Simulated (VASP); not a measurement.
Input of a VASP 6.6.1 run:

File INCAR:

```
PREC = Accurate ; ENCUT = 520
EDIFF = 1E-7 ; ISMEAR = 0
SIGMA = 0.1 ; LREAL = False
LASPH = True ; NELM = 150
ALGO = Normal ; ISIF = 2
LWAVE = False ; LCHARG = False
ISPIN = 2 ; MAGMOM = 0.75 0.75 0.75
LORBIT = 11 ; LMAXMIX = 4
GGA = PE ; NBANDS = 26
ISYM = 0 ; KPAR = 4
```

The input KPOINTS:

```
regular mesh
0
Gamma
  8 6 26
```

POSCAR

```
Ni
1.0
    4.2142064834     -0.0000000153     -0.0006942430
   -0.0000000216      5.9597880385     -0.0002623622
   -2.1073137298     -0.0000562398      1.2670719468
Ni
3
Direct
    0.0000000000      0.0000000000      0.0000000000
    0.3333333333      0.6666666667      0.0000000000
    0.6666666667      0.3333333333      0.0000000000
```

Potentials or basis: VASP PAW PBE potentials, release 64 (Ni).

Run with:

```bash
$ cat potpaw_PBE.64/Ni/POTCAR > POTCAR
$ mpirun -np 4 vasp_std > vasp.out
```

(1) What does it give for the pressure?

(2) Estimate the site moments.

(3) Estimate the net moment.

## Answers

(1) 5.8 GPa.

(2) Ni +0.63 μB.

(3) 1.87 μB per cell.

Caveat: the stress differs along the axes, from 0 to 9 GPa.

The PBE single point behind this (3 atoms in its input) took 4.4 min (wall time) on 4 MPI ranks of Intel Xeon Platinum 8559C (Emerald Rapids). The host was shared with other jobs.
